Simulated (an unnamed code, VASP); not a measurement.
**NiNF3: VASP beside the unnamed code**

```
CELL_PARAMETERS angstrom
3.92884 0.00000 0.00000
0.00000 3.92884 0.00000
0.00000 0.00000 3.92884
ATOMIC_POSITIONS crystal
Ni 0.50000 0.50000 0.50000
N 0.00000 0.00000 0.00000
F 0.00000 0.50000 0.50000
F 0.50000 0.50000 0.00000
F 0.50000 0.00000 0.50000
```

Alike in both runs: task single point; functional PBE; k mesh 7 × 7 × 7; collinear spin; Hubbard terms Ni d U = 5.9 eV, J = 0.9 eV.

|  | VASP | unnamed code |
| --- | --- | --- |
| version | VASP 6.6.1 | unnamed code |
| potentials or method | VASP PAW PBE potentials, release 64 (Ni, N, F), cutoff 520 eV | plane waves, PAW |
| occupations | fermi-dirac, width 0.1 eV | fermi-dirac |
| valence electrons in the cell | 36 | 44 |

The unnamed code gave:

| Property | Result |
| --- | --- |
| net moment per atom (μB) | 0.14 |
| size of the moment on the site where the two differ most (μB) | 2.31 |

Question: Estimate VASP's values.

Answer: net moment per atom (μB): 0.40; size of the moment on the site where the two differ most (μB): 0.00.

The net moments are unlike, so the other rows may belong to different states. Site moments also hang on the region over which each program counts them. The programs project onto different local orbitals, so the same U acts differently, and such runs can settle in different states. VASP's potentials hold 36 valence electrons a cell and the unnamed code's 44, so a difference there can come from the potentials and not from the codes. The unnamed code's warnings: filled band counts differ across k points.
